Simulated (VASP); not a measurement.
Wanted: the native input for a VASP 6.6.1 run.

```yaml
Task: single point
Functional: r2SCAN
Potentials_or_basis: VASP PAW PBE potentials, release 64 (Na_pv, H)
Cutoff: 550 eV
k_mesh: 9 × 9 × 9
Occupations: fermi-dirac, width 0.03 eV
Spin: no spin polarisation
Dipole_correction: no
Further_INCAR_settings: ALGO = Normal; EDIFF = 1e-06; NBANDS = 11
```

Crystal: NaH.

```
CELL_PARAMETERS angstrom
0.00000 2.47211 2.47211
2.47211 0.00000 2.47211
2.47211 2.47211 0.00000
ATOMIC_POSITIONS crystal
Na 0.00000 0.00000 0.00000
H 0.50000 0.50000 0.50000
```

The input as run:

POSCAR

```
NaH
1.0
    0.0000000000      2.4721089453      2.4721089453
    2.4721089453      0.0000000000      2.4721089453
    2.4721089453      2.4721089453      0.0000000000
Na H
1 1
Direct
    0.0000000000      0.0000000000      0.0000000000
    0.5000000000      0.5000000000      0.5000000000
```

INCAR.step1

```
SYSTEM = NaH
PREC = Accurate ; ENCUT = 550
ISMEAR = -1 ; SIGMA = 0.03
LREAL = .False. ; LASPH = .True.
NELM = 120 ; NBANDS = 11
GGA = PE ; ALGO = Normal
EDIFF = 1E-5 ; LWAVE = .True.
LCHARG = .False. ; GGA_COMPAT = .False.
```

INCAR.step2

```
SYSTEM = NaH
PREC = Accurate ; ENCUT = 550
EDIFF = 1E-6 ; ISMEAR = -1
SIGMA = 0.03 ; LREAL = .False.
LASPH = .True. ; NELM = 120
ALGO = Normal ; ISIF = 2
LWAVE = .False. ; LCHARG = .True.
METAGGA = R2SCAN ; LMIXTAU = .True.
LELF = .True. ; LVHAR = .True.
NBANDS = 11 ; ISTART = 1
GGA_COMPAT = .False.
```

KPOINTS

```
Automatic mesh
0
Gamma
  9 9 9
  0 0 0
```

Potentials or basis: VASP PAW PBE potentials, release 64 (Na_pv, H).

The run is started by

```console
$ cat potpaw_PBE.64/Na_pv/POTCAR potpaw_PBE.64/H/POTCAR > POTCAR
$ cp INCAR.step1 INCAR
$ mpirun -np 1 vasp_std > vasp.out
$ cp INCAR.step2 INCAR
$ mpirun -np 1 vasp_std > vasp.out
```

It gave:

```yaml
Pressure: -2.1 GPa
Band_gap_on_the_k_mesh: 4.53 eV (least direct gap 5.19 eV)
```

Caveat: the PAW data sets were made with another functional, which shifts forces and pressure a little; an odd mesh through Γ misses points on the zone boundary, where band edges can lie.

Run time: 47 s on 1 thread of Intel(R) Xeon(R) Platinum 8259CL CPU @ 2.50GHz (Skylake/Cascade Lake), with other jobs on the host, peak memory 0.16 GiB.
